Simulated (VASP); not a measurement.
# MgSe (F-43m) in VASP: a series of runs

MgSe is run at these levels: PBEsol; tasks: single point.

Everything below comes from runs of VASP 6.6.1. Logs are shortened: lines on timing, memory, paths and dates and some standing lists are left out, and cuts for length are marked.

## 1. The cell of the first run

It takes space group F-43m (No. 216, cubic). Conventional cell: a = 5.938 Å, b = 5.938 Å, c = 5.938 Å, α = 90.00°, β = 90.00°, γ = 90.00°. Mg (site symmetry -43m) has 4 Se at 2.57 Å within 3.4 Å. Se (site symmetry -43m) has 4 Mg at 2.57 Å within 3.4 Å.

## 2. Single point, PBEsol

File INCAR:

```
SYSTEM = MgSe
PREC     = Accurate       ! precision mode
ENCUT    = 600            ! plane-wave cutoff, eV
EDIFF    = 1E-6           ! SCF threshold, eV
ISMEAR   = 0              ! smearing method
SIGMA    = 0.05           ! smearing width, eV
LREAL    = .FALSE.        ! projectors in reciprocal space
LASPH    = .TRUE.         ! aspherical terms in the spheres
NELM     = 120            ! most SCF steps
ALGO     = Normal         ! electronic algorithm
ISIF     = 2              ! what is computed and relaxed
LWAVE    = .FALSE.        ! write WAVECAR
LCHARG   = .FALSE.        ! write CHGCAR
GGA      = PS             ! functional
NBANDS   = 11             ! bands
GGA_COMPAT= .FALSE.
```

File KPOINTS:

```
regular mesh
0
G
  8 8 8
  0 0 0
```

File POSCAR:

```
MgSe
1.0
    0.0000000000      2.9689276942      2.9689276942
    2.9689276942      0.0000000000      2.9689276942
    2.9689276942      2.9689276942      0.0000000000
Mg Se
1 1
Direct
    0.0000000000      0.0000000000      0.0000000000
    0.2500000000      0.2500000000      0.2500000000
```

Potentials or basis: VASP PAW PBE potentials, release 64 (Mg, Se).

The run is started by

```sh
cat potpaw_PBE.64/Mg/POTCAR potpaw_PBE.64/Se/POTCAR > POTCAR
mpirun -np 1 vasp_std > vasp.out
```

OUTCAR:

```text
SYSTEM = MgSe
   PREC = Accurate
   ENCUT = 600
   EDIFF = 1E-6
   ISMEAR = 0
   LREAL = .FALSE.
   LASPH = .TRUE.
   NELM = 120
   ISIF = 2
   GGA = PS

 ion  position               nearest neighbor table
   1  0.000  0.000  0.000-   2 2.57   2 2.57   2 2.57   2 2.57
   2  0.250  0.250  0.250-   1 2.57   1 2.57   1 2.57   1 2.57

  LATTYP: Found a face centered cubic cell.
 ALAT       =     5.9378553884

  Lattice vectors:

 A1 = (   0.0000000000,   2.9689276942,   2.9689276942)
 A2 = (   2.9689276942,   0.0000000000,   2.9689276942)
 A3 = (   2.9689276942,   2.9689276942,   0.0000000000)

Analysis of symmetry for initial positions (statically):
=====================================================================
 Subroutine PRICEL returns:
 Original cell was already a primitive cell.

 Routine SETGRP: Setting up the symmetry group for a
 face centered cubic supercell.

 Subroutine GETGRP returns: Found 24 space group operations
 (whereof 24 operations were pure point group operations)
 out of a pool of 48 trial point group operations.

The static configuration has the point symmetry T_d .

Analysis of symmetry for dynamics (positions and initial velocities):
=====================================================================
 Subroutine PRICEL returns:
 Original cell was already a primitive cell.

 Routine SETGRP: Setting up the symmetry group for a
 face centered cubic supercell.

 Subroutine GETGRP returns: Found 24 space group operations
 (whereof 24 operations were pure point group operations)
 out of a pool of 48 trial point group operations.

The dynamic configuration has the point symmetry T_d .

 Subroutine INISYM returns: Found 24 space group operations
 (whereof 24 operations are pure point group operations),
 and found     1 'primitive' translations

----------------------------------------------------------------------------------------

                                     Primitive cell

  volume of cell :      52.3394

  direct lattice vectors                    reciprocal lattice vectors
     0.000000000  2.968927694  2.968927694    -0.168410972  0.168410972  0.168410972
     2.968927694  0.000000000  2.968927694     0.168410972 -0.168410972  0.168410972
     2.968927694  2.968927694  0.000000000     0.168410972  0.168410972 -0.168410972

  length of vectors
     4.198697811  4.198697811  4.198697811     0.291696361  0.291696361  0.291696361

  position of ions in fractional coordinates (direct lattice)
     0.000000000  0.000000000  0.000000000
     0.250000000  0.250000000  0.250000000

  ion indices of the primitive-cell ions
   primitive index   ion index
                 1           1
                 2           2

----------------------------------------------------------------------------------------

 KPOINTS: regular mesh

Automatic generation of k-mesh.
 Grid dimensions read from file:
 generate k-points for:    8    8    8

 Generating k-lattice:

  Cartesian coordinates                     Fractional coordinates (reciprocal lattice)
    -0.021051372  0.021051372  0.021051372     0.125000000  0.000000000  0.000000000
     0.021051372 -0.021051372  0.021051372     0.000000000  0.125000000  0.000000000
     0.021051372  0.021051372 -0.021051372     0.000000000  0.000000000  0.125000000

  Length of vectors
     0.036462045  0.036462045  0.036462045

  Shift w.r.t. Gamma in fractional coordinates (k-lattice)
     0.000000000  0.000000000  0.000000000

 Subroutine IBZKPT returns following result:
 ===========================================

 Found     29 irreducible k-points:

 Following reciprocal coordinates:
            Coordinates               Weight
  0.000000  0.000000  0.000000      1.000000
  0.125000  0.000000  0.000000      8.000000
  0.250000  0.000000  0.000000      8.000000
  0.375000  0.000000  0.000000      8.000000
  0.500000  0.000000  0.000000      4.000000
  0.125000  0.125000  0.000000      6.000000
[... 16 lines left out ...]
  0.500000  0.250000  0.125000     48.000000
 -0.375000  0.250000  0.125000     24.000000
 [... further k-points ...]
   k-points           NKPTS =     29   k-points in BZ     NKDIM =     29   number of bands    NBANDS=     11
   number of dos      NEDOS =    301   number of ions     NIONS =      2
   total plane-waves  NPLWV =  46656
   dimension x,y,z NGX =    36 NGY =   36 NGZ =   36
   dimension x,y,z NGXF=    72 NGYF=   72 NGZF=   72
   ions per type =               1   1
   NGX,Y,Z   is equivalent  to a cutoff of  14.25, 14.25, 14.25 a.u.
   NGXF,Y,Z  is equivalent  to a cutoff of  28.51, 28.51, 28.51 a.u.
 SYSTEM =  MgSe
   PREC   = accura    normal or accurate (medium, high low for compatibility)
   ISTART =      0    job   : 0-new  1-cont  2-samecut
   ICHARG =      2    charge: 1-file 2-atom 10-const
   ISPIN  =      1    spin polarized calculation?
   LNONCOLLINEAR =      F non collinear calculations
   LSORBIT =      F    spin-orbit coupling
   LASPH  =      T    aspherical Exc in radial PAW
   ENCUT  =  600.0 eV  44.10 Ry    6.64 a.u.   8.39  8.39  8.39*2*pi/ulx,y,z
   NELM   =    120;   NELMIN=  2; NELMDL= -5     # of ELM steps
   EDIFF  = 0.1E-05   stopping-criterion for ELM
   LREAL  =      F    real-space projection
   EDIFFG = 0.1E-04   stopping-criterion for IOM
   NSW    =      0    number of steps for IOM
   IBRION =     -1    ionic relax: 0-MD 1-quasi-New 2-CG
   NFREE  =      0    steps in history (QN), initial steepest desc. (CG)
   ISIF   =      2    stress and relaxation
   ISYM   =      2    0-nonsym 1-usesym 2-fastsym
   POTIM  = 0.5000    time-step for ionic-motion
   TEBEG  =    0.0;   TEEND  =   0.0 temperature during run
   PSTRESS=    0.0 pullay stress
   NELECT =       8.0000    total number of electrons
   NUPDOWN=      -1.0000    fix difference up-down
   EMIN   =  10.00;   EMAX   =-10.00  energy-range for DOS
   EFERMI =   0.00;   METHOD = LEGACY
   ISMEAR =     0;   SIGMA  =   0.05  broadening in eV -4-tet -1-fermi 0-gaus
   EFERMI_NEDOS =   21; number of points for ismear=-14 and -15
   IALGO  =     38    algorithm
   IMIX   =      4    mixing-type and parameters
     AMIX     =   0.40;   BMIX     =  1.00
     AMIX_MAG =   1.60;   BMIX_MAG =  1.00
  volume/ion in A,a.u.               =      26.17       176.60
  Fermi-wavevector in a.u.,A,eV,Ry     =   0.875310  1.654096 10.424342  0.766168
  Thomas-Fermi vector in A             =   1.994963
   LORBIT       =      0    0 simple, 1 ext, 2 COOP (PROOUT), +10 PAW based schemes
   GGA     = PS    functional components
   LHFCALC =     F    Hartree Fock is set to
   AEXX    =    0.0000 exact exchange contribution
   IVDW    =     0    specifies the selected vdW correction
   LEPSILON=     F    determine dielectric tensor
   LRPA    =     F    only Hartree local field effects (RPA)
 non-spin polarized calculation
 Gauss-broadening in eV      SIGMA  =   0.05
  energy-cutoff  :      600.00
  volume of cell :       52.34
 maximum number of plane-waves:      1807
 NGX is ok and might be reduce to    36
   NGX = 17   NGY = 17   NGZ = 17

 number of electron       8.0000000 magnetization

 Free energy of the ion-electron system (eV)
  ---------------------------------------------------
  ext. energy  EPLUGINS =         0.00000000
  ---------------------------------------------------
  free energy    TOTEN  =        -8.00604565 eV

  energy without entropy =       -8.00604565  energy(sigma->0) =       -8.00604565

 E-fermi :   0.8065     XC(G=0):  -8.3714

 val. band max:        0.6070099077   @ k =   0.0000   0.0000   0.0000
 cond. band min:       3.1273676422   @ k =   0.0000   0.0000   0.0000
 fundamental gap:      2.5203577345
 Fermi energy:         0.8065139406

 k-point     1 :       0.0000    0.0000    0.0000
  band No.  band energies     occupation
      1     -11.0316      2.00000
      2       0.6070      2.00000
      3       0.6070      2.00000
      4       0.6070      2.00000
      5       3.1274      0.00000
      6       7.6751      0.00000
      7       7.6751      0.00000
      8       7.6751      0.00000
      9      10.8649      0.00000
     10      10.8649      0.00000
     11      12.1745      0.00000

 k-point     2 :       0.1250    0.0000    0.0000
  band No.  band energies     occupation
      1     -10.9576      2.00000
      2      -0.1886      2.00000
      3       0.5459      2.00000
      4       0.5459      2.00000
      5       3.8849      0.00000
      6       7.5028      0.00000
      7       7.8508      0.00000
      8       7.8508      0.00000
      9      10.3011      0.00000
     10      10.3011      0.00000
     11      12.1389      0.00000

 k-point     3 :       0.2500    0.0000    0.0000
  band No.  band energies     occupation
      1     -10.7676      2.00000
      2      -1.4060      2.00000
      3       0.4090      2.00000
      4       0.4090      2.00000
      5       4.6941      0.00000
      6       7.6991      0.00000
      7       7.9269      0.00000
      8       7.9269      0.00000
      9      10.2789      0.00000
     10      10.2789      0.00000
     11      11.3301      0.00000

 k-point     4 :       0.3750    0.0000    0.0000
  band No.  band energies     occupation
      1     -10.5581      2.00000
      2      -2.3163      2.00000
      3       0.2850      2.00000
      4       0.2850      2.00000
      5       4.7953      0.00000
      6       7.6233      0.00000
      7       7.6233      0.00000
      8       8.4075      0.00000
      9      11.3636      0.00000
     10      11.5341      0.00000
     11      11.5341      0.00000

 k-point     5 :       0.5000    0.0000    0.0000
  band No.  band energies     occupation
      1     -10.4644      2.00000
      2      -2.6534      2.00000
      3       0.2367      2.00000
      4       0.2367      2.00000
      5       4.7505      0.00000
      6       7.4688      0.00000
      7       7.4688      0.00000
      8       8.6336      0.00000
      9      12.0685      0.00000
     10      13.3837      0.00000
     11      13.3837      0.00000
[... 211 lines left out ...]
 k-point    21 :       0.5000    0.5000    0.0000
  band No.  band energies     occupation
      1     -10.2796      2.00000
      2      -2.3685      2.00000
      3      -0.5192      2.00000
      4      -0.5192      2.00000
      5       3.8919      0.00000
      6       5.4253      0.00000
      7      11.2402      0.00000
      8      11.8072      0.00000
      9      11.8072      0.00000
     10      14.1944      0.00000
     11      14.1944      0.00000

 k-point    22 :       0.3750    0.2500    0.1250
  band No.  band energies     occupation
      1     -10.6211      2.00000
      2      -1.6223      2.00000
      3      -0.3219      2.00000
      4       0.1809      2.00000
      5       5.6123      0.00000
      6       6.6361      0.00000
      7       7.4738      0.00000
      8       8.9675      0.00000
      9       9.6153      0.00000
     10      12.1752      0.00000
     11      13.7660      0.00000

 k-point    23 :       0.5000    0.2500    0.1250
  band No.  band energies     occupation
      1     -10.4478      2.00000
      2      -2.1116      2.00000
      3      -0.6958      2.00000
      4      -0.0109      2.00000
      5       5.8874      0.00000
      6       6.5749      0.00000
      7       7.7831      0.00000
      8       8.9151      0.00000
      9      10.6643      0.00000
     10      12.7494      0.00000
     11      13.6940      0.00000

 k-point    24 :      -0.3750    0.2500    0.1250
  band No.  band energies     occupation
      1     -10.3716      2.00000
      2      -2.3180      2.00000
      3      -0.8087      2.00000
      4      -0.1118      2.00000
      5       5.9520      0.00000
      6       6.3294      0.00000
      7       8.6470      0.00000
      8       8.8688      0.00000
      9      10.8050      0.00000
     10      12.4221      0.00000
     11      13.9973      0.00000

 [... further k-points ...]
[... 5 lines left out ...]
  --------------------------------------------------------------------------------------
  -------------------------------------------------------------------------------------
  Total       -0.0068699     -0.0068699     -0.0068699      0.0000000      0.0000000      0.0000000
  in kB       -0.2102977     -0.2102977     -0.2102977      0.0000000      0.0000000      0.0000000
  external PRESSURE =      -0.2102977 kB  Pullay stress =       0.0000000 kB

 VOLUME and BASIS-vectors are now :
 -----------------------------------------------------------------------------
  energy-cutoff  :      600.00
  volume of cell :       52.34
      direct lattice vectors                 reciprocal lattice vectors
     0.000000000  2.968927694  2.968927694    -0.168410972  0.168410972  0.168410972
     2.968927694  0.000000000  2.968927694     0.168410972 -0.168410972  0.168410972
     2.968927694  2.968927694  0.000000000     0.168410972  0.168410972 -0.168410972

 POSITION                                       TOTAL-FORCE (eV/Angst)
 -----------------------------------------------------------------------------------
      0.00000      0.00000      0.00000         0.000000      0.000000     -0.000000
      1.48446      1.48446      1.48446        -0.000000     -0.000000      0.000000
 -----------------------------------------------------------------------------------
    total drift:                                0.000000      0.000000      0.000000

  FREE ENERGIE OF THE ION-ELECTRON SYSTEM (eV)
  ---------------------------------------------------
  free  energy   TOTEN  =        -8.0060456510 eV

  energy  without entropy=       -8.0060456510  energy(sigma->0) =       -8.00604565
```

Wall time 14 s (1 thread of Intel Xeon Platinum 8559C (Emerald Rapids), shared host); peak memory 0.21 GiB.

What came out:

```yaml
Free_energy: -8.0060 eV
Pressure: 0.0 GPa
Band_gap_on_the_k_mesh: 2.52 eV, direct
```

Caveat: the PAW data sets were made with another functional, which shifts forces and pressure a little.

## 3. Single point, PBEsol

File INCAR:

```
PREC = Accurate
ENCUT = 600
EDIFF = 1E-6
ISMEAR = 0
SIGMA = 0.05
LREAL = F
LASPH = T
NELM = 120
ALGO = Normal
ISIF = 2
LWAVE = F
LCHARG = F
GGA = PS
NBANDS = 11
GGA_COMPAT = F
```

File KPOINTS:

```
regular mesh
0
Gamma
  8 8 8
```

POSCAR is that of step 2.

Potentials or basis: VASP PAW PBE potentials, release 64 (Mg, Se).

The run is started by

```sh
cat potpaw_PBE.64/Mg/POTCAR potpaw_PBE.64/Se/POTCAR > POTCAR
mpirun -np 1 vasp_std > vasp.out
```

Run time: 13 s. Hardware: 1 thread of Intel Xeon Platinum 8559C (Emerald Rapids), shared host; peak memory 0.21 GiB.

It converged, with:

```
Free energy            : -8.0060 eV
Pressure               : 0.0 GPa
Band gap on the k mesh : 2.52 eV, direct
```

Levels at points of the mesh, in eV from the valence-band top:
| k point | band 1 | band 2 | band 3 | band 4 | band 5 | band 6 | band 7 | band 8 |
| --- | --- | --- | --- | --- | --- | --- | --- | --- |
| (0.00, 0.00, 0.00) | -11.64 | 0.00 | 0.00 | 0.00 | 2.52 | 7.07 | 7.07 | 7.07 |
| (0.50, 0.00, 0.00) | -11.07 | -3.26 | -0.37 | -0.37 | 4.14 | 6.86 | 6.86 | 8.03 |
| (0.50, 0.50, 0.00) | -10.89 | -2.98 | -1.13 | -1.13 | 3.28 | 4.82 | 10.63 | 11.20 |

Caveat: the PAW data sets were made with another functional, which shifts forces and pressure a little.
